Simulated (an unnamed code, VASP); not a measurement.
# Ta3N in VASP and in the unnamed code

```
Ta N
1.0
     1.53713    0.88746    7.33703
    -1.53713    0.88746    7.33703
     0.00000   -1.77493    7.33703
Ta N
3 1
Direct
  0.72409 0.72409 0.72409
  0.27591 0.27591 0.27591
  0.50000 0.50000 0.50000
  0.00000 0.00000 0.00000
```

Alike in both runs: functional PBE; k mesh 6 × 6 × 6; occupations gaussian, width 0.1 eV; no spin polarisation.

The unnamed code relaxed the structure, and its values are those at the end. VASP's run is a single point on that final structure, the one shown.

|  | VASP | unnamed code |
| --- | --- | --- |
| version | VASP 6.6.1 | unnamed code |
| potentials or method | VASP PAW PBE potentials, release 64 (Ta_pv, N) | scalar-relativistic, plane waves, PAW |
| plane-wave cutoff (eV) | 520 | 420 |
| valence electrons in the cell | 38 | 44 |

|  | VASP | unnamed code | unnamed code less VASP |
| --- | --- | --- | --- |
| gap on the k mesh at the Fermi level (eV) | none | none | - |
| pressure (GPa) | 0.3 | 0.0 | -0.28 |
| rms of the force components (eV/Å) | 0.021 | 0.001 | -0.0206 |

A gap of «none» marks a metal or a gap that the smearing closes. VASP's potentials hold 38 valence electrons a cell and the unnamed code's 44, so a difference there can come from the potentials and not from the codes.

The k mesh is coarse, so the values compare programs but aren't converged. Neither program's run includes spin-orbit coupling.

How long it took:

|  | VASP | unnamed code |
| --- | --- | --- |
| wall time | not given | 69 s |
| run on | 1 core | 1 thread |
| processor | Intel Xeon 6975P-C (Granite Rapids) | Intel Xeon Platinum 8488C (Sapphire Rapids) |
| launch command | `mpirun -np 1 vasp_std > vasp.out` | `dft run input.yaml --threads 1 --pin off --max-ram 2560MiB --backend cpu --events-out ev --progress --plain --runs-dir out` |

Each time is that of a single run on a host shared with other jobs, which can slow it. The unnamed code's time covers its whole relaxation, of 28 steps. The unnamed code was a development build. These times show the scale of the cost.
